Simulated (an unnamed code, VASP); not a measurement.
**SbTe2O3: VASP beside the unnamed code**

File INCAR:

```
ALGO = Normal
EDIFF = 1E-6
EDIFFG = -0.04
ENCUT = 600
GGA = PE
IBRION = 2
ISIF = 3
ISMEAR = 0
LASPH = T
LCHARG = F
LREAL = F
LWAVE = F
NELM = 80
NSW = 90
PREC = Accurate
SIGMA = 0.1
```

KPOINTS

```
k-points
0
Gamma
  6 6 6
```

Contents of POSCAR:

```
SbTe2O3
1.0
   -2.3951336287      2.3951336287      4.5456253593
    2.3951336287     -2.3951336287      4.5456253593
    2.3951336287      2.3951336287     -4.5456253593
Sb Te O
1 2 3
Direct
    0.5000000000      0.5000000000      0.0000000000
    0.7500000000      0.2500000000      0.5000000000
    0.2500000000      0.7500000000      0.5000000000
    0.5000000000      0.0000000000      0.5000000000
    0.0000000000      0.5000000000      0.5000000000
    0.0000000000      0.0000000000      0.0000000000
```

Input for the unnamed code:

```yaml
crystal:
  lattice:
    - [-2.3951336287, 2.3951336287, 4.5456253593]
    - [2.3951336287, -2.3951336287, 4.5456253593]
    - [2.3951336287, 2.3951336287, -4.5456253593]
  atoms:
    - { symbol: Sb, position: [0.5, 0.5, 0.0] }
    - { symbol: Te, position: [0.75, 0.25, 0.5] }
    - { symbol: Te, position: [0.25, 0.75, 0.5] }
    - { symbol: O, position: [0.5, 0.0, 0.5] }
    - { symbol: O, position: [0.0, 0.5, 0.5] }
    - { symbol: O, position: [0.0, 0.0, 0.0] }
basis:
  ecutwfc: 420
kpoints:
  mp_grid: { grid: [6, 6, 6] }
hamiltonian:
  xc: pbe
scf:
  occupations: { method: gaussian, width: 0.1 }
  lower_state_search: "off"
output:
  forces: true
  stress: true
  eigenvalues: true
relax:
  adjacent_minimum: "off"
  f_tol: 0.04
  max_steps: 70
  cell: { stress_tol: 0.4 }
```

Alike in both runs: task relaxation of cell and atoms; functional PBE; k mesh 6 × 6 × 6; occupations gaussian, width 0.1 eV; no spin polarisation.

|  | VASP | unnamed code |
| --- | --- | --- |
| version | VASP 6.6.1 | unnamed code |
| potentials or method | VASP PAW PBE potentials, release 64 (Sb, Te, O) | scalar-relativistic, plane waves, PAW |
| plane-wave cutoff (eV) | 600 | 420 |
| valence electrons in the cell | 35 | 65 |

|  | VASP | unnamed code | unnamed code less VASP |
| --- | --- | --- | --- |
| gap on the k mesh at the Fermi level, each at its own relaxed structure (eV) | none | none | - |
| relaxed volume (Å³/atom) | 17.24 | 17.38 | +0.147 |
| relaxed length of the cell vector where the two differ most in proportion (Å) | 5.652 | 5.669 | +0.0167 |

A gap of «none» marks a metal or a gap that the smearing closes. VASP's potentials hold 35 valence electrons a cell and the unnamed code's 65, so a difference there can come from the potentials and not from the codes.

Neither program's run includes spin-orbit coupling.

How long it took:

- unnamed code: 30 s of wall time on 1 thread of an Intel Xeon at 2.5 GHz (Skylake/Cascade Lake), started by `dft run input.yaml --threads 1 --pin off --max-ram 2560MiB --backend cpu --events-out ev --progress --plain --runs-dir out`.

Each run was timed once on a shared host, so it is rough. The unnamed code's time covers its whole relaxation, of 2 steps. The unnamed code was a development build.
